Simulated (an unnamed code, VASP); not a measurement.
# One calculation of TiAl, two programs

```
Ti Al
1.0
     0.00000   -3.17135    0.00000
     0.00000    0.00000   -3.17135
     9.51404    0.00000    0.00000
Ti Al
3 3
Direct
  0.00000 0.00000 0.00000
  0.00000 0.00000 0.33333
  0.00000 0.00000 0.66667
  0.50000 0.50000 0.16667
  0.50000 0.50000 0.50000
  0.50000 0.50000 0.83333
```

Alike in both runs: task single point; functional r2SCAN; k mesh 19 × 19 × 7; occupations gaussian, width 0.15 eV; no spin polarisation.

|  | VASP | unnamed code |
| --- | --- | --- |
| version | VASP 6.6.1 | unnamed code |
| potentials or method | VASP PAW PBE potentials, release 64 (Ti_sv, Al) | scalar-relativistic, plane waves, PAW |
| plane-wave cutoff (eV) | 520 | 500 |
| valence electrons in the cell | 45 | 45 |

|  | VASP | unnamed code | unnamed code less VASP |
| --- | --- | --- | --- |
| gap on the k mesh at the Fermi level (eV) | none | none | - |
| pressure (GPa) | 0.3 | 0.1 | -0.21 |

VASP's potentials were made for PBE, not for r2SCAN. A gap of «none» marks a metal or a gap that the smearing closes.

Time and hardware:

|  | VASP | unnamed code |
| --- | --- | --- |
| wall time | not given | 64 s |
| run on | 1 core | 2 threads |
| processor | virtual AMD Turin | Intel Xeon Platinum 8259CL (Skylake/Cascade Lake) |
| launch command | `mpirun -np 1 vasp_std > vasp.out` | `dft run input.yaml --threads 2 --pin off --max-ram 5120MiB --backend cpu --events-out ev --progress --plain --runs-dir out` |

Each time is that of a single run on a shared host, so it is rough. A time includes anything else that the run computed. The unnamed code was a development build.
